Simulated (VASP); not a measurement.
# BN in VASP: further runs

Runs on BN. Level: LDA. Tasks: single point.

Everything below comes from runs of VASP 6.6.1. Logs are shortened: lines on timing, memory, paths and dates and some standing lists are left out, and cuts for length are marked.

### 1 The cell of the first run

The cell holds a slab with vacuum, 2 atoms: a = 2.488 Å, b = 2.488 Å, c = 28.000 Å, α = 90.00°, β = 90.00°, γ = 120.00°.

### 2 Single point, LDA

INCAR reads:

```
SYSTEM = BN
PREC     = Accurate       ! precision mode
ENCUT    = 520            ! plane-wave cutoff, eV
EDIFF    = 1E-6           ! SCF threshold, eV
ISMEAR   = 0              ! smearing method
SIGMA    = 0.1            ! smearing width, eV
LREAL    = .FALSE.        ! projectors in reciprocal space
LASPH    = .TRUE.         ! aspherical terms in the spheres
NELM     = 120            ! most SCF steps
ALGO     = Normal         ! electronic algorithm
ISIF     = 2              ! what is computed and relaxed
LWAVE    = .FALSE.        ! write WAVECAR
LCHARG   = .FALSE.        ! write CHGCAR
LDIPOL   = .TRUE.       
IDIPOL   = 3            
DIPOL    = 0.5 0.5 0.500
NBANDS   = 11             ! bands
GGA_COMPAT= .FALSE.      
NELMDL   = -8
```

KPOINTS reads:

```
Automatic mesh
0
G
  9 9 1
  0 0 0
```

POSCAR reads:

```
BN
1.0
    2.4875806840      0.0000000000      0.0000000000
   -1.2437903420      2.1543080663      0.0000000000
    0.0000000000      0.0000000000     28.0000000000
B N
1 1
Direct
    0.3333333333      0.6666666667      0.4999999937
    0.6666666667      0.3333333333      0.5000000063
```

Potentials or basis: VASP PAW LDA potentials, release 64 (B, N).

Command:

```
cat potpaw_LDA.64/B/POTCAR potpaw_LDA.64/N/POTCAR > POTCAR
mpirun -np 1 vasp_std > vasp.out
```

OUTCAR:

```text
SYSTEM = BN
   PREC = Accurate
   ENCUT = 520
   EDIFF = 1E-6
   ISMEAR = 0
   LREAL = .FALSE.
   LASPH = .TRUE.
   NELM = 120
   ISIF = 2
   NELMDL = -8

 ion  position               nearest neighbor table
   1  0.333  0.667  0.500-   2 1.44   2 1.44   2 1.44
   2  0.667  0.333  0.500-   1 1.44   1 1.44   1 1.44

  LATTYP: Found a hexagonal cell.
 ALAT       =     2.4875806840
 C/A-ratio  =    11.2559163126

  Lattice vectors:

 A1 = (   2.4875806840,   0.0000000000,   0.0000000000)
 A2 = (  -1.2437903420,   2.1543080663,   0.0000000000)
 A3 = (   0.0000000000,   0.0000000000,  28.0000000000)

Analysis of symmetry for initial positions (statically):
=====================================================================
 Subroutine PRICEL returns:
 Original cell was already a primitive cell.

 Routine SETGRP: Setting up the symmetry group for a
 hexagonal supercell.

 Subroutine GETGRP returns: Found 12 space group operations
 (whereof 12 operations were pure point group operations)
 out of a pool of 24 trial point group operations.

The static configuration has the point symmetry D_3h.

Analysis of symmetry for dynamics (positions and initial velocities):
=====================================================================
 Subroutine PRICEL returns:
 Original cell was already a primitive cell.

 Routine SETGRP: Setting up the symmetry group for a
 hexagonal supercell.

 Subroutine GETGRP returns: Found 12 space group operations
 (whereof 12 operations were pure point group operations)
 out of a pool of 24 trial point group operations.

The dynamic configuration has the point symmetry D_3h.

 Subroutine INISYM returns: Found 12 space group operations
 (whereof 12 operations are pure point group operations),
 and found     1 'primitive' translations

----------------------------------------------------------------------------------------

                                     Primitive cell

  volume of cell :     150.0524

  direct lattice vectors                    reciprocal lattice vectors
     2.487580684  0.000000000  0.000000000     0.401997011  0.232093083  0.000000000
    -1.243790342  2.154308066  0.000000000     0.000000000  0.464186165  0.000000000
     0.000000000  0.000000000 28.000000000     0.000000000  0.000000000  0.035714286

  length of vectors
     2.487580684  2.487580684 28.000000000     0.464186165  0.464186165  0.035714286

  position of ions in fractional coordinates (direct lattice)
     0.333333333  0.666666667  0.499999994
     0.666666667  0.333333333  0.500000006

  ion indices of the primitive-cell ions
   primitive index   ion index
                 1           1
                 2           2

----------------------------------------------------------------------------------------

 KPOINTS: Automatic mesh

Automatic generation of k-mesh.
 Grid dimensions read from file:
 generate k-points for:    9    9    1

 Generating k-lattice:

  Cartesian coordinates                     Fractional coordinates (reciprocal lattice)
     0.044666335  0.025788120  0.000000000     0.111111111  0.000000000  0.000000000
     0.000000000  0.051576241  0.000000000     0.000000000  0.111111111  0.000000000
     0.000000000  0.000000000  0.035714286     0.000000000  0.000000000  1.000000000

  Length of vectors
     0.051576241  0.051576241  0.035714286

  Shift w.r.t. Gamma in fractional coordinates (k-lattice)
     0.000000000  0.000000000  0.000000000

 Subroutine IBZKPT returns following result:
 ===========================================

 Found     12 irreducible k-points:

 Following reciprocal coordinates:
            Coordinates               Weight
  0.000000  0.000000  0.000000      1.000000
  0.111111 -0.000000  0.000000      6.000000
  0.222222  0.000000  0.000000      6.000000
  0.333333 -0.000000  0.000000      6.000000
  0.444444  0.000000  0.000000      6.000000
  0.111111  0.111111  0.000000      6.000000
  0.222222  0.111111  0.000000     12.000000
  0.333333  0.111111  0.000000     12.000000
  0.444444  0.111111  0.000000      6.000000
  0.222222  0.222222  0.000000      6.000000
  0.333333  0.222222  0.000000     12.000000
  0.333333  0.333333  0.000000      2.000000
   k-points           NKPTS =     12   k-points in BZ     NKDIM =     12   number of bands    NBANDS=     11
   number of dos      NEDOS =    301   number of ions     NIONS =      2
   total plane-waves  NPLWV =  84000
   dimension x,y,z NGX =    20 NGY =   20 NGZ =  210
   dimension x,y,z NGXF=    40 NGYF=   40 NGZF=  420
   ions per type =               1   1
   NGX,Y,Z   is equivalent  to a cutoff of  13.37, 13.37, 12.47 a.u.
   NGXF,Y,Z  is equivalent  to a cutoff of  26.73, 26.73, 24.94 a.u.
 SYSTEM =  BN
   PREC   = accura    normal or accurate (medium, high low for compatibility)
   ISTART =      0    job   : 0-new  1-cont  2-samecut
   ICHARG =      2    charge: 1-file 2-atom 10-const
   ISPIN  =      1    spin polarized calculation?
   LNONCOLLINEAR =      F non collinear calculations
   LSORBIT =      F    spin-orbit coupling
   LASPH  =      T    aspherical Exc in radial PAW
   ENCUT  =  520.0 eV  38.22 Ry    6.18 a.u.   4.63  4.63 52.06*2*pi/ulx,y,z
   NELM   =    120;   NELMIN=  2; NELMDL= -8     # of ELM steps
   EDIFF  = 0.1E-05   stopping-criterion for ELM
   LREAL  =      F    real-space projection
   EDIFFG = 0.1E-04   stopping-criterion for IOM
   NSW    =      0    number of steps for IOM
   IBRION =     -1    ionic relax: 0-MD 1-quasi-New 2-CG
   NFREE  =      0    steps in history (QN), initial steepest desc. (CG)
   ISIF   =      2    stress and relaxation
   ISYM   =      2    0-nonsym 1-usesym 2-fastsym
   POTIM  = 0.5000    time-step for ionic-motion
   TEBEG  =    0.0;   TEEND  =   0.0 temperature during run
   PSTRESS=    0.0 pullay stress
   NELECT =       8.0000    total number of electrons
   NUPDOWN=      -1.0000    fix difference up-down
   EMIN   =  10.00;   EMAX   =-10.00  energy-range for DOS
   EFERMI =   0.00;   METHOD = LEGACY
   ISMEAR =     0;   SIGMA  =   0.10  broadening in eV -4-tet -1-fermi 0-gaus
   EFERMI_NEDOS =   21; number of points for ismear=-14 and -15
   IALGO  =     38    algorithm
   IMIX   =      4    mixing-type and parameters
     AMIX     =   0.40;   BMIX     =  1.00
     AMIX_MAG =   1.60;   BMIX_MAG =  1.00
  volume/ion in A,a.u.               =      75.03       506.30
  Fermi-wavevector in a.u.,A,eV,Ry     =   0.616156  1.164365  5.165423  0.379648
  Thomas-Fermi vector in A             =   1.673783
   LORBIT       =      0    0 simple, 1 ext, 2 COOP (PROOUT), +10 PAW based schemes
   GGA     = CA    functional components
   LHFCALC =     F    Hartree Fock is set to
   AEXX    =    0.0000 exact exchange contribution
   IVDW    =     0    specifies the selected vdW correction
   LEPSILON=     F    determine dielectric tensor
   LRPA    =     F    only Hartree local field effects (RPA)
 non-spin polarized calculation
 Gauss-broadening in eV      SIGMA  =   0.10
  energy-cutoff  :      520.00
  volume of cell :      150.05
 maximum number of plane-waves:      4080
 NGX is ok and might be reduce to    20
   NGX =  9   NGY =  9   NGZ =105

 number of electron       8.0000001 magnetization

 dipolmoment           0.000000      0.000000     -0.000000 electrons x Angstroem

 Free energy of the ion-electron system (eV)
  ---------------------------------------------------
  ext. energy  EPLUGINS =         0.00000000
  ---------------------------------------------------
  free energy    TOTEN  =       -19.23627116 eV

  energy without entropy =      -19.23627116  energy(sigma->0) =      -19.23627116

 E-fermi :  -4.6374     XC(G=0):  -1.5724

 val. band max:       -5.0889768061   @ k =   0.3333   0.3333   0.0000
 cond. band min:      -0.4846830099   @ k =   0.3333   0.3333   0.0000
 fundamental gap:      4.6042937961
 Fermi energy:        -4.6374359926

 k-point     1 :       0.0000    0.0000    0.0000
  band No.  band energies     occupation
      1     -22.6669      2.00000
      2     -10.5089      2.00000
      3      -6.4256      2.00000
      4      -6.4256      2.00000
      5      -0.3017      0.00000
      6       0.7521      0.00000
      7       1.0093      0.00000
      8       1.3815      0.00000
      9       1.6008      0.00000
     10       2.3517      0.00000
     11       2.6660      0.00000

 k-point     2 :       0.1111   -0.0000    0.0000
  band No.  band energies     occupation
      1     -22.4268      2.00000
      2     -10.1835      2.00000
      3      -7.3760      2.00000
      4      -6.8770      2.00000
      5       0.1059      0.00000
      6       1.1316      0.00000
      7       1.4096      0.00000
      8       1.7731      0.00000
      9       2.0016      0.00000
     10       2.7334      0.00000
     11       3.0670      0.00000

 k-point     3 :       0.2222    0.0000    0.0000
  band No.  band energies     occupation
      1     -21.7305      2.00000
      2      -9.5597      2.00000
      3      -9.2350      2.00000
      4      -7.8345      2.00000
      5       1.2662      0.00000
      6       2.1965      0.00000
      7       2.6089      0.00000
      8       2.9218      0.00000
      9       3.1932      0.00000
     10       3.7786      0.00000
     11       4.2416      0.00000
[... 99 lines left out ...]
 k-point    11 :       0.3333    0.2222    0.0000
  band No.  band energies     occupation
      1     -19.2336      2.00000
      2     -13.3224      2.00000
      3     -11.2226      2.00000
      4      -5.6598      2.00000
      5      -0.0897      0.00000
      6       6.7328      0.00000
      7       7.4444      0.00000
      8       8.4866      0.00000
      9       8.6372      0.00000
     10       8.7511      0.00000
     11       9.1789      0.00000

 k-point    12 :       0.3333    0.3333    0.0000
  band No.  band energies     occupation
      1     -18.8792      2.00000
      2     -13.1860      2.00000
      3     -12.1914      2.00000
      4      -5.0890      2.00000
      5      -0.4847      0.00000
      6       7.1060      0.00000
      7       8.3652      0.00000
      8       9.5164      0.00000
      9      10.2975      0.00000
     10      11.2354      0.00000
     11      11.6239      0.00000

------------------------ aborting loop because EDIFF is reached ----------------------------------------

 vacuum level on the upper side and lower side of the slab       (xc-potential included)        -0.009        -0.009

  FORCE on cell =-STRESS in cart. coord.  units (eV):
  Direction    XX          YY          ZZ          XY          YZ          ZX
  --------------------------------------------------------------------------------------
  -------------------------------------------------------------------------------------
  Total        0.0829640      0.0829640     -0.0188614      0.0000000      0.0000000     -0.0000000
  in kB        0.8858443      0.8858443     -0.2013915      0.0000000      0.0000000     -0.0000000
  external PRESSURE =       0.5234324 kB  Pullay stress =       0.0000000 kB

 VOLUME and BASIS-vectors are now :
 -----------------------------------------------------------------------------
  energy-cutoff  :      520.00
  volume of cell :      150.05
      direct lattice vectors                 reciprocal lattice vectors
     2.487580684  0.000000000  0.000000000     0.401997011  0.232093083  0.000000000
    -1.243790342  2.154308066  0.000000000     0.000000000  0.464186165  0.000000000
     0.000000000  0.000000000 28.000000000     0.000000000  0.000000000  0.035714286

 POSITION                                       TOTAL-FORCE (eV/Angst)
 -----------------------------------------------------------------------------------
     -0.00000      1.43621     14.00000         0.000000      0.000000      0.000000
      1.24379      0.71810     14.00000        -0.000000     -0.000000      0.000000
 -----------------------------------------------------------------------------------
    total drift:                               -0.000000      0.000000     -0.000137

  FREE ENERGIE OF THE ION-ELECTRON SYSTEM (eV)
  ---------------------------------------------------
  free  energy   TOTEN  =       -19.2362711551 eV

  energy  without entropy=      -19.2362711551  energy(sigma->0) =      -19.23627116

 vacuum level on the upper side and lower side of the slab         0.983         0.983
```

Wall time 20 s (1 thread of AMD EPYC 9R45 (Zen 5), shared host); peak memory 0.18 GiB.

What came out:

```
Free energy            : -19.2363 eV
Band gap on the k mesh : 4.60 eV, direct
```

(Continued in part 2 of 2.)
